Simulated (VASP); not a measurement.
# Cu: single point with r2SCAN

Cu:

```
CELL_PARAMETERS angstrom
-1.44279 1.44279 1.37608
1.44279 -1.44279 1.37608
1.44279 1.44279 -1.37608
ATOMIC_POSITIONS crystal
Cu 0.00000 0.00000 0.00000
```

* Program: VASP 6.6.1
* Task: single point
* Functional: r2SCAN
* Potentials or basis: VASP PAW PBE potentials, release 64 (Cu)
* Cutoff: 520 eV
* k mesh: 16 × 16 × 16
* Occupations: gaussian, width 0.1 eV
* Spin: no spin polarisation

| Quantity | Value |
| --- | --- |
| Pressure | 0.9 GPa |
| Band gap on the k mesh | zero (an odd number of electrons rules out a gap without spin polarisation) |

Stress tensor (GPa, compression positive):
```
0.91 0.00 0.00
0.00 0.91 0.00
0.00 0.00 1.00
```

Levels at points of the mesh, in eV from the Fermi level:
```tsv
k point	band 4	band 5	band 6	band 7	band 8	band 9
(0.00, 0.00, 0.00)	-3.25	-2.38	-2.18	25.84	25.84	27.16
(0.50, 0.00, 0.00)	-2.07	-1.47	-0.56	4.94	18.11	18.39
(0.50, 0.50, 0.00)	-2.21	-1.50	-0.95	4.39	19.39	19.88
(0.50, 0.50, 0.50)	-1.68	-1.62	8.17	8.17	10.10	13.70
```

It took 2.5 min on 1 thread of Intel(R) Xeon(R) Platinum 8259CL CPU @ 2.50GHz (Skylake/Cascade Lake) (shared host), peak memory 0.16 GiB.

Caveat: the PAW data sets were made with another functional, which shifts forces and pressure a little.
